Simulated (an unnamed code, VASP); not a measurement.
# SnO: VASP beside the unnamed code

```
Sn O
1.0
     3.94800    0.00001    0.00000
    -0.00001    3.94800    0.00000
     0.00000    0.00000   30.63443
Sn O
2 2
Direct
  0.99985 0.99985 0.46393
  0.49985 0.49985 0.53607
  0.99985 0.49985 0.50000
  0.49985 0.99985 0.50000
```

Alike in both runs: task single point; functional PBE; dispersion D3(BJ); k mesh 6 × 6 × 1; occupations gaussian, width 0.02 eV; no spin polarisation.

|  | VASP | unnamed code |
| --- | --- | --- |
| version | VASP 6.6.1 | unnamed code |
| potentials or method | VASP PAW PBE potentials, release 64 (Sn_d, O) | scalar-relativistic, plane waves, PAW |
| plane-wave cutoff (eV) | 520 | 420 |
| valence electrons in the cell | 40 | 40 |

```tsv
	VASP	unnamed code	unnamed code less VASP
gap on the k mesh at the Fermi level (eV)	2.42	2.48	+0.060
least direct gap on the mesh (eV)	2.44	2.49	+0.058
rms of the force components (eV/Å)	0.253	0.220	-0.0332
```

The unnamed code's warnings: structure snapped to symmetry.

Time and hardware:

|  | VASP | unnamed code |
| --- | --- | --- |
| wall time | not given | 9 s |
| run on | 1 core | 1 thread |
| processor | Intel Xeon 6975P-C (Granite Rapids) | AMD EPYC 7R43 (Zen 3) |
| launch command | `mpirun -np 1 vasp_std > vasp.out` | `dft run input.yaml --threads 1 --pin off --max-ram 3072MiB --backend cpu --events-out ev --progress --plain --runs-dir out` |

Each run was timed once on a host shared with other jobs, which can slow it. A time includes anything else that the run computed. The unnamed code was a development build.
